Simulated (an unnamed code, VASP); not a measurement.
One calculation of WC, two programs

POSCAR

```
WC
1.0
    0.0000000000      2.1926840000      2.1926840000
    2.1926840000      0.0000000000      2.1926840000
    2.1926840000      2.1926840000      0.0000000000
W C
1 1
Direct
   -0.1007764316      0.0000000000      0.0000000000
    0.5000000000      0.5000000000      0.5000000000
```

File INCAR.step1:

```
SYSTEM = WC
PREC     = Accurate       ! precision mode
ENCUT    = 520            ! plane-wave cutoff, eV
ISMEAR   = 0              ! smearing method
SIGMA    = 0.15           ! smearing width, eV
LREAL    = .False.        ! projectors in reciprocal space
LASPH    = .True.         ! aspherical terms in the spheres
NELM     = 60             ! most SCF steps
NBANDS   = 16             ! bands
GGA      = PE             ! functional
ALGO     = Normal         ! electronic algorithm
EDIFF    = 1E-4           ! SCF threshold, eV
LWAVE    = .True.         ! write WAVECAR
LCHARG   = .False.        ! write CHGCAR
```

INCAR.step2

```
SYSTEM = WC
PREC     = Accurate       ! precision mode
ENCUT    = 520            ! plane-wave cutoff, eV
EDIFF    = 1E-7           ! SCF threshold, eV
ISMEAR   = 0              ! smearing method
SIGMA    = 0.15           ! smearing width, eV
LREAL    = .False.        ! projectors in reciprocal space
LASPH    = .True.         ! aspherical terms in the spheres
NELM     = 60             ! most SCF steps
ALGO     = Normal         ! electronic algorithm
ISIF     = 2              ! what is computed and relaxed
LWAVE    = .False.        ! write WAVECAR
LCHARG   = .True.         ! write CHGCAR
METAGGA  = R2SCAN         ! meta-GGA
LMIXTAU  = .True.       
LELF     = .True.         ! ELF
LVHAR    = .True.       
NBANDS   = 16             ! bands
ISTART   = 1
```

Contents of KPOINTS:

```
regular mesh
0
Gamma
  18 18 18
  0 0 0
```

Input for the unnamed code:

```yaml
crystal:
  lattice:
    - [0.0, 2.192684, 2.192684]
    - [2.192684, 0.0, 2.192684]
    - [2.192684, 2.192684, 0.0]
  atoms:
    - { symbol: W, position: [-0.1007764316, 0.0, 0.0] }
    - { symbol: C, position: [0.5, 0.5, 0.5] }
basis:
  ecutwfc: 500
kpoints:
  mp_grid: { grid: [18, 18, 18] }
hamiltonian:
  xc: r2scan
scf:
  occupations: { method: gaussian, width: 0.15 }
output:
  forces: true
  stress: true
  eigenvalues: true
```

Change from the starting cell: all W atoms moved +0.312 Å, as atom 1 towards its neighbour atom 1 (W) at 3.101 Å.

Alike in both runs: task single point; functional r2SCAN; k mesh 18 × 18 × 18; occupations gaussian, width 0.15 eV; no spin polarisation.

|  | VASP | unnamed code |
| --- | --- | --- |
| version | VASP 6.6.1 | unnamed code |
| potentials or method | VASP PAW PBE potentials, release 64 (W_sv, C) | scalar-relativistic, plane waves, PAW |
| plane-wave cutoff (eV) | 520 | 500 |
| valence electrons in the cell | 18 | 18 |

```csv
,VASP,unnamed code,unnamed code less VASP
gap on the k mesh at the Fermi level (eV),none,none,-
pressure (GPa),11.9,10.0,-1.94
"traceless stress, the component that is largest in VASP (GPa)",-15.78,-15.36,+0.421
rms of the force components (eV/Å),1.470,1.447,-0.0232
```

VASP's potentials were made for PBE, not for r2SCAN. Atom by atom the forces differ by 0.023 eV/Å (rms over components). A gap of «none» marks a metal or a gap that the smearing closes.

Spin-orbit coupling is off throughout.

Run times:

- unnamed code: 27 s of wall time on 1 thread of an AMD EPYC 7R43 (Zen 3), started by `dft run input.yaml --threads 1 --pin off --max-ram 2560MiB --backend cpu --events-out ev --progress --plain --runs-dir out`.

Each run was timed once on a shared host, so it is rough. A run may also have computed things that aren't shown. The unnamed code was a development build. These times show the scale of the cost.
